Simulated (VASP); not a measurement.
Set up this calculation in VASP 6.6.1, as the native input.

```
Task                   : single point
Functional             : PBE
Potentials or basis    : VASP PAW PBE potentials, release 64 (In_d, Sb)
Cutoff                 : 520 eV
k mesh                 : 12 × 12 × 12
Occupations            : fermi-dirac, width 0.1 eV
Spin                   : no spin polarisation
Dipole correction      : no
Further INCAR settings : ALGO = Normal; EDIFF = 1e-06; NBANDS = 16
```

The structure of InSb (rocksalt type) lies in POSCAR:

```
InSb
1.0
    0.0000000000      2.9283191979      2.9283191979
    2.9283191979      0.0000000000      2.9283191979
    2.9283191979      2.9283191979      0.0000000000
In Sb
1 1
Direct
    0.0000000000      0.0000000000      0.0000000000
    0.5000000000      0.5000000000      0.5000000000
```

These files were run (other wordings do the same):

INCAR

```
  ALGO = Normal
  EDIFF = 1E-6
  ENCUT = 520
  GGA = PE
  ISIF = 2
  ISMEAR = -1
  LASPH = T
  LCHARG = T
  LELF = T
  LREAL = F
  LVHAR = T
  LWAVE = F
  NBANDS = 16
  NELM = 80
  PREC = Accurate
  SIGMA = 0.1
```

KPOINTS

```
k-points
0
Gamma
  12 12 12
```

Potentials or basis: VASP PAW PBE potentials, release 64 (In_d, Sb).

Launch:

```console
$ cat potpaw_PBE.64/In_d/POTCAR potpaw_PBE.64/Sb/POTCAR > POTCAR
$ mpirun -np 1 vasp_std > vasp.out
```

Results of the run:

The pressure is 10.0 GPa and the band gap on the k mesh is zero (bands 9 and 10 overlap by 3.27 eV).

Caveat: the cell stands under pressure; spin-orbit coupling is left out, which moves the levels of the heavy elements.

Run time: 16 s on 1 thread of Intel(R) Xeon(R) 6975P-C (Granite Rapids) (shared host), peak memory 0.21 GiB.
